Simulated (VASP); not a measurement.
WO:

```
W O
1.0
     2.92790    0.00000    0.00000
     0.00000    2.92790    0.00000
     0.00000    0.00000    2.92790
W O
1 1
Direct
  0.00000 0.00000 0.00000
  0.50000 0.50000 0.50000
```

- Program: VASP 6.6.1
- Task: relaxation of cell and atoms
- Functional: PBE
- Potentials or basis: VASP PAW PBE potentials, release 64 (W_sv, O)
- Cutoff: 600 eV
- k mesh: 14 × 14 × 14
- Occupations: gaussian, width 0.1 eV
- Spin: collinear spin
- Starting moments: [2.5, 0.0] μB
- Hubbard terms: W d U = 6.2 eV

At the start: pressure -9.5 GPa; volume 12.55 Å³/atom.

**Question.** How do energy, volume and symmetry change on relaxing?

**Answer.** Over 3 steps the energy falls by 18.8 meV/atom and the volume is 11.94 Å³/atom (-4.8 %); space group Pm-3m (No. 221, to 0.1 Å) before and after; moment 1.21 μB per cell.

Step by step:
| step | energy change (eV) | largest force (eV/Å) | pressure (GPa) | volume (Å³) |
| --- | --- | --- | --- | --- |
| 1 | 0.0000 | 0.0000 | -9.52 | 25.10 |
| 2 | 0.0188 | 0.0000 | 13.73 | 22.49 |
| 3 | -0.0377 | 0.0000 | -0.08 | 23.89 |

Final structure:
```yaml
crystal:
  lattice:
    - [2.87994, 0.00000, 0.00000]
    - [0.00000, 2.87994, 0.00000]
    - [0.00000, 0.00000, 2.87994]
  atoms:
    - { symbol: W, position: [0.00000, 0.00000, 0.00000] }
    - { symbol: O, position: [0.50000, 0.50000, 0.50000] }
```

Run time: the PBE+U cell relaxation behind this (2 atoms in its input) took 2 min (wall time) on one MPI rank of Intel Xeon Platinum 8559C (Emerald Rapids). Command: `mpirun -np 1 vasp_std > vasp.out`. The host was shared with other jobs, which can slow a run.
